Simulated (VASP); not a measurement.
FeO, 2 atoms in the cell. The typed cell holds 2 atoms: a = 3.062 Å, b = 3.062 Å, c = 3.062 Å, α = 60.00°, β = 60.00°, γ = 60.00°. 

* Program: VASP 6.6.1
* Task: single point
* Functional: PBE
* Potentials or basis: VASP PAW PBE potentials, release 64 (Fe, O)
* Cutoff: 600 eV
* k mesh: 4 × 4 × 4
* Occupations: fermi-dirac, width 0.1 eV
* Spin: collinear spin, zero start
* Starting moments: [0.0, 0.0] μB
* Hubbard terms: Fe d U = 5.0 eV
* Dipole correction: no
* Further INCAR settings: ALGO = Normal; EDIFF = 1e-06; NBANDS = 18

Potentials or basis: VASP PAW PBE potentials, release 64 (Fe, O).

Command:

```sh
$ cat potpaw_PBE.64/Fe/POTCAR potpaw_PBE.64/O/POTCAR > POTCAR
$ mpirun -np 1 vasp_std > vasp.out
```

Hardware: 1 thread of Intel Xeon 8481C (shared host).

Q: Estimate the wall time of this run.

A: It took 29 s on 1 thread of Intel Xeon 8481C, on a shared host, peak memory 0.16 GiB. Counts: scf iterations 19, k points 36.
